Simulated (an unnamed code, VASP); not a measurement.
# One calculation of Mo, two programs

File INCAR:

```
SYSTEM = Mo
ALGO = Normal
EDIFF = 1E-6
ENCUT = 520
GGA = CA
ISIF = 2
ISMEAR = -1
LASPH = .TRUE.
LCHARG = .FALSE.
LREAL = .FALSE.
LWAVE = .FALSE.
NBANDS = 21
NELM = 60
PREC = Accurate
SIGMA = 0.1
```

File KPOINTS:

```
k-points
0
G
  16 16 8
  0 0 0
```

Contents of POSCAR:

```
Mo
1.0
   -1.9605830359      1.9604248686      1.3538291790
    1.9604248686     -1.9605830359      1.3538291790
    3.2303256880      3.2303256880     -1.3541188627
Mo
2
Direct
    0.9999662344      0.0000337656      0.0000000000
    0.7500337656      0.2499662344      0.5000000000
```

Input for the unnamed code:

```yaml
crystal:
  lattice:
    - [-1.9605830359, 1.9604248686, 1.353829179]
    - [1.9604248686, -1.9605830359, 1.353829179]
    - [3.230325688, 3.230325688, -1.3541188627]
  atoms:
    - { symbol: Mo, position: [0.9999662344, 3.37656e-05, 0.0] }
    - { symbol: Mo, position: [0.7500337656, 0.2499662344, 0.5] }
hamiltonian:
  xc: lda
  pseudopotentials:
    kind: paw
    paw:
      Mo: "pseudopotentials/Mo.paw"
basis:
  ecutwfc: 420
  fft_grid_basis: typed
kpoints:
  mp_grid: { grid: [16, 16, 8], shift: [0, 0, 0] }
magnetization:
  spin_polarized: false
scf:
  occupations: { method: fermi_dirac, width: 0.1 }
  lower_state_search: "off"
output:
  stress: true
```

Alike in both runs: task single point; functional LDA; k mesh 16 × 16 × 8; occupations fermi-dirac, width 0.1 eV; no spin polarisation.

|  | VASP | unnamed code |
| --- | --- | --- |
| version | VASP 6.6.1 | unnamed code |
| potentials or method | VASP PAW LDA potentials, release 64 (Mo_sv) | plane waves (420 eV) with PAW, scalar-relativistic |
| plane-wave cutoff (eV) | 520 | 420 |
| valence electrons in the cell | 28 | 28 |

```tsv
	VASP	unnamed code	unnamed code less VASP
pressure (GPa)	-23.8	-24.6	-0.77
traceless stress, the component that is largest in VASP (GPa)	-1.11	-1.15	-0.040
```

The unnamed code warns that its potentials were made for another functional, while VASP's fit it. LDA's correlation is that of Perdew and Zunger in VASP and of Perdew and Wang (1992) in the unnamed code.
